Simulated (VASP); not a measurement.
# Mg (C2/m) in VASP: single point with PBE

Aim: the single point of Mg with PBE.

Program: VASP 6.6.1. These are calculated values, not measurements. Logs are shortened: lines on timing, memory, paths and dates and some standing lists are left out, and cuts for length are marked.

**1. The cell of the first run**

It takes space group C2/m (No. 12, monoclinic). The conventional cell has a = 10.304 Å, b = 3.177 Å, c = 7.574 Å, α = 90.00°, β = 129.67°, γ = 90.00°. Mg (site symmetry m) has 11 Mg at 3.08 to 3.29 Å within 4.1 Å. Within 4.0 Å of Mg (site symmetry m) lie 11 Mg at 3.08 to 3.21 Å.

**2. Single point, PBE (atoms taken out, then relaxed in part)**

File INCAR:

```
SYSTEM = Mg
  PREC = Accurate
  ENCUT = 520
  EDIFF = 1E-6
  ISMEAR = 0
  SIGMA = 0.1
  LREAL = .FALSE.
  LASPH = .TRUE.
  NELM = 100
  ALGO = Fast
  ISIF = 2
  LWAVE = .FALSE.
  LCHARG = .FALSE.
  GGA = PE
  NBANDS = 12
```

File KPOINTS:

```
regular mesh
0
G
  12 12 6
  0 0 0
```

File POSCAR:

```
Mg
1.0
    5.0438876482     -1.5884608832     -1.0493491573
    5.0438876482      1.5884608832     -1.0493491573
   -3.5462289078      0.0000000000      6.6923473216
Mg
4
Direct
    0.4266908141      0.4266908141      0.6394717966
    0.8124405728      0.8124405728      0.8889285996
    0.1875594272      0.1875594272      0.1110714004
    0.5733091859      0.5733091859      0.3605282034
```

Potentials or basis: VASP PAW PBE potentials, release 64 (Mg).

Command:

```console
$ cat potpaw_PBE.64/Mg/POTCAR > POTCAR
$ mpirun -np 1 vasp_std > vasp.out
```

OUTCAR:

```text
SYSTEM = Mg
   PREC = Accurate
   ENCUT = 520
   EDIFF = 1E-6
   ISMEAR = 0
   LREAL = .FALSE.
   LASPH = .TRUE.
   NELM = 100
   ISIF = 2
   GGA = PE

 ion  position               nearest neighbor table
   1  0.427  0.427  0.639-   3 3.08   2 3.13   3 3.20   3 3.20   2 3.21   2 3.21   4 3.23   4 3.23
                             4 3.29
   2  0.812  0.812  0.889-   3 3.08   4 3.08   3 3.13   3 3.13   1 3.13   4 3.20   4 3.20   1 3.21
                             1 3.21
   3  0.188  0.188  0.111-   2 3.08   1 3.08   2 3.13   2 3.13   4 3.13   1 3.20   1 3.20   4 3.21
                             4 3.21
   4  0.573  0.573  0.361-   2 3.08   3 3.13   2 3.20   2 3.20   3 3.21   3 3.21   1 3.23   1 3.23
                             1 3.29

  LATTYP: Found a base centered monoclinic cell.
 ALAT       =    10.3037733402
 B/A-ratio  =     0.3083260531
 C/A-ratio  =     0.7350562692
 COS(beta)  =    -0.6383809151

  Lattice vectors:

 A1 = (   5.0438876482,  -1.5884608832,  -1.0493491573)
 A2 = (   5.0438876482,   1.5884608832,  -1.0493491573)
 A3 = (  -3.5462289078,   0.0000000000,   6.6923473216)

Analysis of symmetry for initial positions (statically):
=====================================================================
 Subroutine PRICEL returns:
 Original cell was already a primitive cell.

 Routine SETGRP: Setting up the symmetry group for a
 base centered monoclinic supercell.

 Subroutine GETGRP returns: Found  4 space group operations
 (whereof  4 operations were pure point group operations)
 out of a pool of  4 trial point group operations.

The static configuration has the point symmetry C_2h.

Analysis of symmetry for dynamics (positions and initial velocities):
=====================================================================
 Subroutine PRICEL returns:
 Original cell was already a primitive cell.

 Routine SETGRP: Setting up the symmetry group for a
 base centered monoclinic supercell.

 Subroutine GETGRP returns: Found  4 space group operations
 (whereof  4 operations were pure point group operations)
 out of a pool of  4 trial point group operations.

The dynamic configuration has the point symmetry C_2h.

 Subroutine INISYM returns: Found  4 space group operations
 (whereof  4 operations are pure point group operations),
 and found     1 'primitive' translations

----------------------------------------------------------------------------------------

                                     Primitive cell

  volume of cell :      95.4164

  direct lattice vectors                    reciprocal lattice vectors
[... 106 lines left out ...]
   ISMEAR =     0;   SIGMA  =   0.10  broadening in eV -4-tet -1-fermi 0-gaus
   EFERMI_NEDOS =   21; number of points for ismear=-14 and -15
   IALGO  =     68    algorithm
   IMIX   =      4    mixing-type and parameters
     AMIX     =   0.40;   BMIX     =  1.00
     AMIX_MAG =   1.60;   BMIX_MAG =  1.00
  volume/ion in A,a.u.               =      23.85       160.98
  Fermi-wavevector in a.u.,A,eV,Ry     =   0.716524  1.354033  6.985315  0.513406
  Thomas-Fermi vector in A             =   1.804967
   LORBIT       =      0    0 simple, 1 ext, 2 COOP (PROOUT), +10 PAW based schemes
   GGA     = PE    functional components
   LHFCALC =     F    Hartree Fock is set to
   AEXX    =    0.0000 exact exchange contribution
   IVDW    =     0    specifies the selected vdW correction
   LEPSILON=     F    determine dielectric tensor
   LRPA    =     F    only Hartree local field effects (RPA)
 non-spin polarized calculation
 RMM-DIIS sequential band-by-band and
 Gauss-broadening in eV      SIGMA  =   0.10
  energy-cutoff  :      520.00
  volume of cell :       95.42
 maximum number of plane-waves:      2586
   NGX = 21   NGY = 21   NGZ = 29

 number of electron       8.0000000 magnetization

 Free energy of the ion-electron system (eV)
  ---------------------------------------------------
  ext. energy  EPLUGINS =         0.00000000
  ---------------------------------------------------
  free energy    TOTEN  =        -5.77953668 eV

  energy without entropy =       -5.77044916  energy(sigma->0) =       -5.77499292

 E-fermi :   2.3858     XC(G=0):  -8.3568

 val. band max:        2.3831710361   @ k =  -0.3333   0.0833   0.5000
 cond. band min:       2.3883858902   @ k =   0.4167   0.0833   0.1667
 fundamental gap:      0.0052148541
 Fermi energy:         2.3858444460

 k-point     1 :       0.0000    0.0000    0.0000
  band No.  band energies     occupation
      1      -4.3649      2.00000
      2      -0.0592      2.00000
      3      -0.0288      2.00000
      4       1.0230      2.00000
      5       1.4658      2.00000
      6       4.7767      0.00000
      7       4.8120      0.00000
      8       6.0697      0.00000
      9       6.0774      0.00000
     10      11.1614      0.00000
     11      11.4994      0.00000
     12      11.5949      0.00000
[... 331 lines left out ...]
 k-point    24 :      -0.4167    0.1667   -0.0000
  band No.  band energies     occupation
      1      -0.5217      2.00000
      2       0.6587      2.00000
      3       0.7261      2.00000
      4       1.1123      2.00000
      5       1.8472      2.00000
      6       3.9864      0.00000
      7       4.8428      0.00000
      8       5.8094      0.00000
      9       6.5544      0.00000
     10       7.5425      0.00000
     11       7.6683      0.00000
     12       8.6102      0.00000

 [... further k-points ...]

------------------------ aborting loop because EDIFF is reached ----------------------------------------

  FORCE on cell =-STRESS in cart. coord.  units (eV):
  Direction    XX          YY          ZZ          XY          YZ          ZX
  --------------------------------------------------------------------------------------
  -------------------------------------------------------------------------------------
  Total       -0.0655581     -0.0619334     -0.1030883      0.0000000      0.0000000      0.0055251
  in kB       -1.1008152     -1.0399503     -1.7309997      0.0000000      0.0000000      0.0927745
  external PRESSURE =      -1.2905884 kB  Pullay stress =       0.0000000 kB

 VOLUME and BASIS-vectors are now :
 -----------------------------------------------------------------------------
  energy-cutoff  :      520.00
  volume of cell :       95.42
      direct lattice vectors                 reciprocal lattice vectors
     5.043887648 -1.588460883 -1.049349157     0.111412054 -0.314770106  0.059036483
     5.043887648  1.588460883 -1.049349157     0.111412054  0.314770106  0.059036483
    -3.546228908  0.000000000  6.692347322     0.034938457  0.000000000  0.167938051

 POSITION                                       TOTAL-FORCE (eV/Angst)
 -----------------------------------------------------------------------------------
      2.03665      0.00000      3.38407        -0.000047      0.000000     -0.000497
      5.04337      0.00000      4.24395         0.002060      0.000000     -0.001390
      1.49817      0.00000      0.34970        -0.002060      0.000000      0.001390
      4.50490      0.00000      1.20958         0.000047      0.000000      0.000497
 -----------------------------------------------------------------------------------
    total drift:                               -0.000000     -0.000000     -0.000000

  FREE ENERGIE OF THE ION-ELECTRON SYSTEM (eV)
  ---------------------------------------------------
  free  energy   TOTEN  =        -5.7795366822 eV

  energy  without entropy=       -5.7704491568  energy(sigma->0) =       -5.77499292
```

Wall time 9.5 min (1 thread of Intel Xeon 8259CL, shared host); peak memory 0.45 GiB.

Results:

```yaml
Free_energy: -5.7795 eV
Pressure: -0.1 GPa
Band_gap_on_the_k_mesh: zero (bands 4 and 5 overlap by 2.07 eV)
```

Forces in eV/Å, atoms in the order of the input:
```
Mg   0.000  0.000  0.000
Mg   0.002  0.000 -0.001
Mg  -0.002  0.000  0.001
Mg   0.000  0.000  0.000
```

Caveat: the cell differs from its parent crystal (atoms taken out, then relaxed in part).
